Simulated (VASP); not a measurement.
Here is a VASP 6.6.1 calculation.

INCAR

```
PREC = Accurate
ENCUT = 520
EDIFF = 1E-7
ISMEAR = -1
SIGMA = 0.05
LREAL = F
LASPH = T
NELM = 80
ALGO = Normal
ISIF = 2
LWAVE = F
LCHARG = F
GGA = CA
NBANDS = 20
```

Contents of KPOINTS:

```
Automatic mesh
0
Gamma
  9 9 4
```

File POSCAR:

```
MoS2
1.0
    3.2058030729      0.0000000000      0.0000000000
   -1.6029015365      2.7763069006      0.0000000000
    0.0000000000      0.0000000000      6.2701065500
Mo S
1 2
Direct
    0.0000000000      0.0000000000      0.5000000000
    0.6666666667      0.3333333333      0.7446806800
    0.3333333333      0.6666666667      0.2553193200
```

Potentials or basis: VASP PAW LDA potentials, release 64 (Mo_sv, S).

The run is started by

```sh
$ cat potpaw_LDA.64/Mo_sv/POTCAR potpaw_LDA.64/S/POTCAR > POTCAR
$ mpirun -np 1 vasp_std > vasp.out
```

Problem. Estimate the largest force.

Solution. 0.190 eV/Å.

Problem. Estimate the pressure.

Solution. -3.3 GPa.

Problem. Predict the band gap on the k mesh.

Solution. Zero (bands 13 and 14 overlap by 0.97 eV).

Forces in eV/Å, atoms in the order of the input:
```
Mo   0.000  0.000  0.000
S    0.000  0.000  0.190
S    0.000  0.000 -0.190
```

Caveat: the cell stands under tension.

Timing: the LDA single point behind this (3 atoms in its input) took 22 s on one MPI rank of Intel Xeon 6975P-C (Granite Rapids). The host was shared, so the time is rough.
